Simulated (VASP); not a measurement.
Set up this calculation in VASP 6.6.1, as the native input.

| Item | Value |
| --- | --- |
| Task | single point |
| Functional | LDA |
| Potentials or basis | VASP PAW LDA potentials, release 64 (Cd, H) |
| Cutoff | 500 eV |
| k mesh | 4 × 4 × 4 |
| Occupations | fermi-dirac, width 0.02 eV |
| Spin | no spin polarisation |
| Dipole correction | no |
| Further INCAR settings | ALGO = Normal; EDIFF = 1e-06; NBANDS = 14 |

The structure of CdH2 lies in POSCAR:

```
CdH2
1.0
    0.0000000000      2.5271675656      2.5271675656
    2.5271675656      0.0000000000      2.5271675656
    2.5271675656      2.5271675656      0.0000000000
Cd H
1 2
Direct
    0.0000000000      0.0000000000      0.0000000000
    0.2500000000      0.2500000000      0.2500000000
    0.7500000000      0.7500000000      0.7500000000
```

One way to write it, as run:

INCAR

```
SYSTEM = CdH2
PREC     = Accurate       ! precision mode
ENCUT    = 500            ! plane-wave cutoff, eV
EDIFF    = 1E-6           ! SCF threshold, eV
ISMEAR   = -1             ! smearing method
SIGMA    = 0.02           ! smearing width, eV
LREAL    = .FALSE.        ! projectors in reciprocal space
LASPH    = .TRUE.         ! aspherical terms in the spheres
NELM     = 120            ! most SCF steps
ALGO     = Normal         ! electronic algorithm
ISIF     = 2              ! what is computed and relaxed
LWAVE    = .FALSE.        ! write WAVECAR
LCHARG   = .TRUE.         ! write CHGCAR
LELF     = .TRUE.         ! ELF
LVHAR    = .TRUE.       
NBANDS   = 14             ! bands
GGA_COMPAT= .FALSE.
```

KPOINTS

```
Automatic mesh
0
G
  4 4 4
  0 0 0
```

Potentials or basis: VASP PAW LDA potentials, release 64 (Cd, H).

The run is started by

```bash
$ cat potpaw_LDA.64/Cd/POTCAR potpaw_LDA.64/H/POTCAR > POTCAR
$ mpirun -np 1 vasp_std > vasp.out
```

Results of the run:

```
Pressure               : -4.0 GPa
Band gap on the k mesh : zero (bands 7 and 8 overlap by 1.08 eV)
```

Caveat: the k points lie up to 0.54 Å⁻¹ apart, too coarse for converged energies and pressures of a metal; the structure was generated, so it needn't be the stable form of CdH2.

Run time: 4.7 s on 1 thread of Intel Xeon 8481C, on a shared host, peak memory 0.14 GiB.
